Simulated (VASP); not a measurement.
# PtSe2 (P-3m1) in VASP: further runs, part 2 of 2

VASP 6.6.1. Earlier steps stand in the parts before.

### Step 4. Relaxation of cell and atoms, PBE

This run uses another cell than the first one, of 25.64 Å³/atom.

Input file INCAR:

```
PREC     = Accurate       # precision mode
ENCUT    = 600            # plane-wave cutoff, eV
EDIFF    = 1E-6           # SCF threshold, eV
ISMEAR   = 0              # smearing method
SIGMA    = 0.02           # smearing width, eV
LREAL    = F              # projectors in reciprocal space
LASPH    = T              # aspherical terms in the spheres
NELM     = 100            # most SCF steps
ALGO     = Normal         # electronic algorithm
ISIF     = 3              # what is computed and relaxed
LWAVE    = F              # write WAVECAR
LCHARG   = F              # write CHGCAR
GGA      = PE             # functional
IBRION   = 2              # ionic algorithm
NSW      = 100            # ionic steps
EDIFFG   = -0.005         # ionic threshold
```

Input file KPOINTS:

```
Automatic mesh
0
Gamma
  12 12 4
```

Input file POSCAR:

```
PtSe2
1.0
    3.7535431271      0.0000000000      0.0000000000
   -1.8767715636      3.2506637023      0.0000000000
    0.0000000000      0.0000000000      6.3048682507
Pt Se
1 2
Direct
    0.0000000000      0.0000000000      0.0000000000
    0.6666666667      0.3333333333      0.7929271611
    0.3333333333      0.6666666667      0.2070728389
```

The run is started by

```sh
> cat potpaw_PBE.64/Pt/POTCAR potpaw_PBE.64/Se/POTCAR > POTCAR
> mpirun -np 1 vasp_std > vasp.out
```

Wall time 12 min (1 thread of Intel Xeon Platinum 8375C at 2.90GHz (Ice Lake), shared host); peak memory 0.29 GiB.

The run converged. Its results:

```yaml
Free_energy: -14.3030 eV
Relaxed_volume: 26.28 Å³/atom
Relaxed_cell: a = 3.751 Å, b = 3.751 Å, c = 6.469 Å, α = 90.00°, β = 90.00°, γ = 120.00°
Space_group_after_relaxing_to_0.1_Å: P-3m1 (No. 164)
Energy_gained_by_relaxing: 0.1 meV/atom
Ionic_steps: 18
Pressure_after_relaxing: 0.0 GPa
Band_gap_on_the_k_mesh: 0.85 eV (least direct gap 1.01 eV)
```

Forces in eV/Å, atoms in the order of the input:
```
Pt   0.000  0.000  0.000
Se   0.000  0.000 -0.002
Se   0.000  0.000  0.002
```

Step by step:
| step | energy change (eV) | largest force (eV/Å) | pressure (GPa) | volume (Å³) |
| --- | --- | --- | --- | --- |
| 1 | 0.0000 | 0.0037 | 0.00 | 76.93 |
| 2 | 0.0000 | 0.0037 | 0.01 | 76.93 |
| 3 | 0.0000 | 0.0038 | 0.05 | 76.95 |
| 4 | 0.0000 | 0.0060 | 0.04 | 76.97 |
| 5 | 0.0000 | 0.0128 | -0.01 | 77.03 |
| 6 | 0.0000 | 0.0150 | -0.01 | 77.05 |
| 7 | 0.0000 | 0.0187 | -0.03 | 77.08 |
| 8 | 0.0000 | 0.0168 | -0.02 | 77.06 |
| 9 | 0.0000 | 0.0167 | -0.02 | 77.08 |
| 10 | -0.0001 | 0.0167 | -0.03 | 77.13 |
| 11 | -0.0001 | 0.0171 | -0.04 | 77.24 |
| 12 | -0.0002 | 0.0180 | -0.03 | 77.45 |
| 13 | -0.0003 | 0.0191 | -0.04 | 77.88 |
| 14 | -0.0004 | 0.0197 | -0.05 | 78.74 |
| 15 | 0.0000 | 0.0612 | 0.39 | 78.71 |
| 16 | -0.0004 | 0.0024 | 0.04 | 78.74 |
| 17 | -0.0004 | 0.0074 | -0.01 | 78.92 |
| 18 | -0.0004 | 0.0021 | 0.02 | 78.83 |

Final structure:
```yaml
crystal:
  lattice:
    - [3.75123, 0.00000, 0.00000]
    - [-1.87562, 3.24866, 0.00000]
    - [0.00000, 0.00000, 6.46893]
  atoms:
    - { symbol: Pt, position: [0.00000, 0.00000, 0.00000] }
    - { symbol: Se, position: [0.66667, 0.33333, 0.79805] }
    - { symbol: Se, position: [0.33333, 0.66667, 0.20195] }
```

Levels at points of the mesh, in eV from the valence-band top:
| k point | band 8 | band 9 | band 10 | band 11 | band 12 | band 13 | band 14 | band 15 |
| --- | --- | --- | --- | --- | --- | --- | --- | --- |
| (0.00, 0.00, 0.00) | -1.62 | -0.28 | -0.28 | -0.21 | 2.62 | 2.62 | 4.17 | 5.18 |
| (0.50, 0.00, 0.00) | -2.50 | -2.17 | -2.12 | -1.88 | 1.92 | 2.50 | 4.66 | 6.04 |
| (0.00, 0.00, 0.50) | -1.38 | -1.31 | -0.31 | -0.31 | 2.69 | 2.69 | 5.26 | 5.83 |
| (0.50, 0.00, 0.50) | -2.55 | -2.23 | -2.06 | -1.38 | 2.14 | 2.33 | 4.38 | 5.70 |

Caveat: spin-orbit coupling is left out, which moves the levels of the heavy elements; this functional lacks dispersion, which binds layers or chains, so the pressure and a relaxed spacing across them are unreliable. A k mesh can miss the band edges.

### Step 5. Relaxation of cell and atoms, PBE, target pressure 3 GPa, at which the enthalpy is minimised

This run uses another cell than the first one, of 25.68 Å³/atom.

Input file INCAR:

```
PREC = Accurate ; ENCUT = 600
EDIFF = 1E-6 ; ISMEAR = 0
SIGMA = 0.02 ; LREAL = F
LASPH = T ; NELM = 100
ALGO = Normal ; ISIF = 3
LWAVE = F ; LCHARG = F
GGA = PE ; IBRION = 2
NSW = 70 ; EDIFFG = -0.008
PSTRESS = 30.0
```

KPOINTS is that of step 4.

Input file POSCAR:

```
PtSe2
1.0
    3.7163687157      0.0000000000      0.0000000000
   -1.8581843579      3.2184697176      0.0000000000
    0.0000000000      0.0000000000      6.4403485564
Pt Se
1 2
Direct
    0.0000000000      0.0000000000      0.0000000000
    0.6666666667      0.3333333333      0.7990307627
    0.3333333333      0.6666666667      0.2009692373
```

The run is started by

```sh
> cat potpaw_PBE.64/Pt/POTCAR potpaw_PBE.64/Se/POTCAR > POTCAR
> mpirun -np 1 vasp_std > vasp.out
```

It took 26 min on 1 thread of Intel Xeon Platinum 8375C at 2.90GHz (Ice Lake), shared host; peak memory 0.29 GiB.

It converged, with:

```
Free energy                                                : -14.2215 eV
Relaxed volume                                             : 20.21 Å³/atom
Relaxed cell                                               : a = 3.776 Å, b = 3.776 Å, c = 4.909 Å, α = 90.00°, β = 90.00°, γ = 120.00°
Space group after relaxing (to 0.1 Å)                      : P-3m1 (No. 164)
Energy change on relaxing (the run minimises the enthalpy) : +21.2 meV/atom
Ionic steps                                                : 30
Pressure after relaxing                                    : 3.0 GPa
Band gap on the k mesh                                     : zero (bands 11 and 12 overlap by 0.72 eV)
```

The path:
```
step  energy change (eV)  largest force (eV/Å)  pressure (GPa)  volume (Å³)
   1              0.0000                0.3707            2.71        77.03
   2             -0.0056                0.2643            2.21        76.51
   3             -0.0110                0.0322            0.84        74.93
   4              0.0196                0.5327           -1.47        71.77
   5              0.0201                0.5306           -1.42        71.58
   6              0.0219                0.5231           -1.22        71.03
   7              0.0265                0.5067           -0.81        69.92
   8              0.0399                0.4669            0.16        67.74
   9              0.0904                0.3545            2.91        63.44
  10              0.0853                0.3128            3.04        63.33
  11              0.0727                0.1843            3.43        63.00
  12              0.0594                0.0600            4.25        62.31
  13              0.0862                0.5371            5.97        60.81
  14              0.0659                0.3278            5.21        61.47
  15              0.0444                0.1861            3.06        62.12
  16              0.0429                0.1698            2.80        62.20
  17              0.0430                0.1502            2.77        62.14
  18              0.0442                0.0872            2.64        61.93
  19              0.0500                0.0547            2.40        61.53
  20              0.0562                0.0237            2.96        61.15
  21              0.0583                0.0146            3.14        61.03
  22              0.0585                0.0100            3.11        60.98
  23              0.0597                0.0020            2.98        60.85
  24              0.0655                0.0239            2.81        60.56
  25              0.0615                0.0113            2.92        60.74
  26              0.0616                0.0118            2.91        60.73
  27              0.0635                0.0208            3.08        60.63
  28              0.0630                0.0185            3.03        60.66
  29              0.0633                0.0087            3.00        60.64
  30              0.0636                0.0010            2.98        60.62
```

Final structure:
```cif
data_structure
_symmetry_space_group_name_H-M 'P 1'
_symmetry_Int_Tables_number 1
_cell_length_a 3.7759
_cell_length_b 3.7759
_cell_length_c 4.9094
_cell_angle_alpha 90.000
_cell_angle_beta 90.000
_cell_angle_gamma 120.000
_cell_volume 60.62
loop_
_atom_site_label
_atom_site_type_symbol
_atom_site_fract_x
_atom_site_fract_y
_atom_site_fract_z
_atom_site_occupancy
Pt1 Pt 0.00000 0.00000 0.00000 1
Se1 Se 0.66667 0.33333 0.73893 1
Se2 Se 0.33333 0.66667 0.26107 1
```

Levels at points of the mesh, in eV from the Fermi level:
```tsv
k point	band 9	band 10	band 11	band 12	band 13	band 14
(0.00, 0.00, 0.00)	-1.03	-1.03	0.66	1.15	1.15	3.44
(0.50, 0.00, 0.00)	-3.33	-3.27	-2.91	0.51	2.38	4.89
(0.00, 0.00, 0.50)	-1.73	-1.64	-1.64	2.25	2.25	4.92
(0.50, 0.00, 0.50)	-3.09	-2.64	-1.17	0.69	1.41	4.74
```

Caveat: the cell is relaxed towards a set pressure, so the run minimises the enthalpy, not the energy; the volume moved by over 15 % at a fixed basis, so the end points are rough; spin-orbit coupling is left out, which moves the levels of the heavy elements.

### Step 6. Relaxation of cell and atoms, PBE, target pressure 15 GPa, at which the enthalpy is minimised

This run uses another cell than the first one, of 17.43 Å³/atom.

Input file INCAR:

```
PREC     = Accurate       # precision mode
ENCUT    = 600            # plane-wave cutoff, eV
EDIFF    = 1E-6           # SCF threshold, eV
ISMEAR   = 0              # smearing method
SIGMA    = 0.1            # smearing width, eV
LREAL    = F              # projectors in reciprocal space
LASPH    = T              # aspherical terms in the spheres
NELM     = 60             # most SCF steps
ALGO     = Normal         # electronic algorithm
ISIF     = 3              # what is computed and relaxed
LWAVE    = F              # write WAVECAR
LCHARG   = F              # write CHGCAR
GGA      = PE             # functional
IBRION   = 2              # ionic algorithm
NSW      = 70             # ionic steps
EDIFFG   = -0.008         # ionic threshold
PSTRESS  = 150.0
```

Input file KPOINTS:

```
Automatic mesh
0
Gamma
  12 12 10
```

Input file POSCAR:

```
PtSe2
1.0
    3.6503531910      0.0000000000      0.0000000000
   -1.8251765955      3.1612985962      0.0000000000
    0.0000000000      0.0000000000      4.5322751243
Pt Se
1 2
Direct
    0.0000000000      0.0000000000      0.0000000000
    0.6666666667      0.3333333333      0.7266335609
    0.3333333333      0.6666666667      0.2733664391
```

Potentials or basis: VASP PAW PBE potentials, release 64 (Pt, Se).

The run is started by

```sh
> cat potpaw_PBE.64/Pt/POTCAR potpaw_PBE.64/Se/POTCAR > POTCAR
> mpirun -np 1 vasp_std > vasp.out
```

Wall time 14 min (1 thread of Intel Xeon Platinum 8375C at 2.90GHz (Ice Lake), shared host); peak memory 0.32 GiB.

It converged, with:

| Property | Result |
| --- | --- |
| Free energy | -13.8676 eV |
| Relaxed volume | 17.80 Å³/atom |
| Relaxed cell | a = 3.713 Å, b = 3.713 Å, c = 4.472 Å, α = 90.00°, β = 90.00°, γ = 120.00° |
| Space group after relaxing (to 0.1 Å) | P-3m1 (No. 164) |
| Energy change on relaxing (the run minimises the enthalpy) | -59.7 meV/atom |
| Ionic steps | 11 |
| Pressure after relaxing | 15.0 GPa |
| Largest force after relaxing | 0.004 eV/Å |
| Band gap on the k mesh | zero (bands 11 and 12 overlap by 0.69 eV) |

Forces in eV/Å, atoms in the order of the input:
```
Pt   0.000  0.000  0.000
Se   0.000  0.000  0.004
Se   0.000  0.000 -0.004
```

The path:
```csv
step,energy change (eV),largest force (eV/Å),pressure (GPa),volume (Å³)
1,0.0000,0.9279,23.10,52.30
2,-0.4093,0.9069,-0.71,59.25
3,-0.2548,0.2250,14.01,54.35
4,-0.2483,0.2459,14.29,54.28
5,-0.2210,0.1382,14.63,53.90
6,-0.1781,0.0145,15.18,53.40
7,-0.1764,0.0207,15.20,53.38
8,-0.1907,0.0532,14.52,53.53
9,-0.1855,0.0412,14.79,53.48
10,-0.1798,0.0084,15.02,53.41
11,-0.1791,0.0044,15.02,53.41
```

Final structure:
```cif
data_structure
_symmetry_space_group_name_H-M 'P 1'
_symmetry_Int_Tables_number 1
_cell_length_a 3.7135
_cell_length_b 3.7135
_cell_length_c 4.4720
_cell_angle_alpha 90.000
_cell_angle_beta 90.000
_cell_angle_gamma 120.000
_cell_volume 53.41
loop_
_atom_site_label
_atom_site_type_symbol
_atom_site_fract_x
_atom_site_fract_y
_atom_site_fract_z
_atom_site_occupancy
Pt1 Pt 0.00000 0.00000 0.00000 1
Se1 Se 0.66667 0.33333 0.71803 1
Se2 Se 0.33333 0.66667 0.28197 1
```

Levels at points of the mesh, in eV from the Fermi level:
```tsv
k point	band 8	band 9	band 10	band 11	band 12	band 13	band 14	band 15
(0.00, 0.00, 0.00)	-2.59	-1.06	-1.06	0.63	0.63	0.97	3.04	4.62
(0.50, 0.00, 0.00)	-3.51	-3.45	-3.45	-3.13	0.45	3.05	5.55	6.53
(0.00, 0.00, 0.50)	-3.04	-2.25	-2.25	-1.76	2.68	2.68	5.22	6.38
(0.50, 0.00, 0.50)	-3.54	-3.23	-2.55	-1.06	0.19	1.73	5.07	5.81
```

Caveat: the cell is relaxed towards a set pressure, so the run minimises the enthalpy, not the energy; spin-orbit coupling is left out, which moves the levels of the heavy elements.

### Step 7. Summary

```tsv
task	cell	k mesh	cutoff (eV)	smearing	gap on the mesh (eV)	pressure (GPa)	largest force (eV/Å)
single point	a = 3.717, b = 3.717, c = 5.820 Å, angles 90.0, 90.0, 120.0°, 3 atoms, atomic positions A	6 × 6 × 4	500	gaussian 0.1 eV	0.74	2.3	0.14
relaxation of cell and atoms	relaxed to 30 GPa from a = 3.616, b = 3.616, c = 4.355 Å, angles 90.0, 90.0, 120.0°, 3 atoms, atomic positions B	12 × 12 × 10	600	gaussian 0.1 eV	none	30.0	0.01
relaxation of cell and atoms	relaxed from a = 3.754, b = 3.754, c = 6.305 Å, angles 90.0, 90.0, 120.0°, 3 atoms, atomic positions C	12 × 12 × 4	600	gaussian 0.02 eV	0.85	0.0	-
relaxation of cell and atoms	relaxed to 3 GPa from a = 3.716, b = 3.716, c = 6.440 Å, angles 90.0, 90.0, 120.0°, 3 atoms, atomic positions D	12 × 12 × 4	600	gaussian 0.02 eV	none	3.0	-
relaxation of cell and atoms	relaxed to 15 GPa from a = 3.650, b = 3.650, c = 4.532 Å, angles 90.0, 90.0, 120.0°, 3 atoms, atomic positions E	12 × 12 × 10	600	gaussian 0.1 eV	none	15.0	-
```

Alike in all rows: level PBE; potentials or basis VASP PAW PBE potentials, release 64 (Pt, Se); no spin polarisation.

Caveats: spin-orbit coupling is left out, which moves the levels of the heavy elements; the cell is relaxed towards a set pressure, so the run minimises the enthalpy, not the energy (at least some runs); this functional lacks dispersion, which binds layers or chains, so the pressure and a relaxed spacing across them are unreliable (at least some runs); the volume moved by over 15 % at a fixed basis, so the end points are rough (at least some runs).

Absolute energies hang on the potentials; compare differences alone.
